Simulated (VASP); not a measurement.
Wanted: the native input for a VASP 6.6.1 run.

- Task: single point
- Functional: PBE
- Potentials or basis: VASP PAW PBE potentials, release 64 (Na_pv, Li_sv, Hg)
- Cutoff: 750 eV
- k mesh: 6 × 6 × 6
- Occupations: gaussian, width 0.1 eV
- Spin: no spin polarisation
- Dipole correction: no
- Further INCAR settings: ALGO = Normal; EDIFF = 1e-06; NBANDS = 32

The structure of Na4Li2Hg lies in POSCAR:

```
Na4Li2Hg
1.0
   -2.1290425427      2.1290425427      6.9436603037
    2.1290425427     -2.1290425427      6.9436603037
    2.1290425427      2.1290425427     -6.9436603037
Na Li Hg
4 2 1
Direct
    0.5000000000      0.0000000000      0.5000000000
    0.0000000000      0.5000000000      0.5000000000
    0.1533100000      0.1533100000      0.0000000000
    0.8466900000      0.8466900000      0.0000000000
    0.3537700000      0.3537700000      0.0000000000
    0.6462300000      0.6462300000      0.0000000000
    0.0000000000      0.0000000000      0.0000000000
```

The input as run:

INCAR

```
ALGO     = Normal         # electronic algorithm
EDIFF    = 1E-6           # SCF threshold, eV
ENCUT    = 750            # plane-wave cutoff, eV
GGA      = PE             # functional
GGA_COMPAT= False        
ISIF     = 2              # what is computed and relaxed
ISMEAR   = 0              # smearing method
LASPH    = True           # aspherical terms in the spheres
LCHARG   = False          # write CHGCAR
LREAL    = False          # projectors in reciprocal space
LWAVE    = False          # write WAVECAR
NBANDS   = 32             # bands
NELM     = 120            # most SCF steps
PREC     = Accurate       # precision mode
SIGMA    = 0.1            # smearing width, eV
```

KPOINTS

```
k-points
0
Gamma
  6 6 6
```

Potentials or basis: VASP PAW PBE potentials, release 64 (Na_pv, Li_sv, Hg).

Run with:

```sh
$ cat potpaw_PBE.64/Na_pv/POTCAR potpaw_PBE.64/Li_sv/POTCAR potpaw_PBE.64/Hg/POTCAR > POTCAR
$ mpirun -np 1 vasp_std > vasp.out
```

It gave:

| Item | Value |
| --- | --- |
| Pressure | 42.6 GPa |
| Largest force | 6.950 eV/Å |
| Band gap on the k mesh | zero (bands 23 and 24 overlap by 1.48 eV) |

Caveat: the cell stands under pressure; spin-orbit coupling is left out, which moves the levels of the heavy elements; forces of over 1 eV/Å act on the atoms, so gaps and moduli don't describe the material at rest.

Run time: 6.4 min on 1 thread of Intel(R) Xeon(R) Processor (Emerald Rapids), with other jobs on the host, peak memory 0.78 GiB.
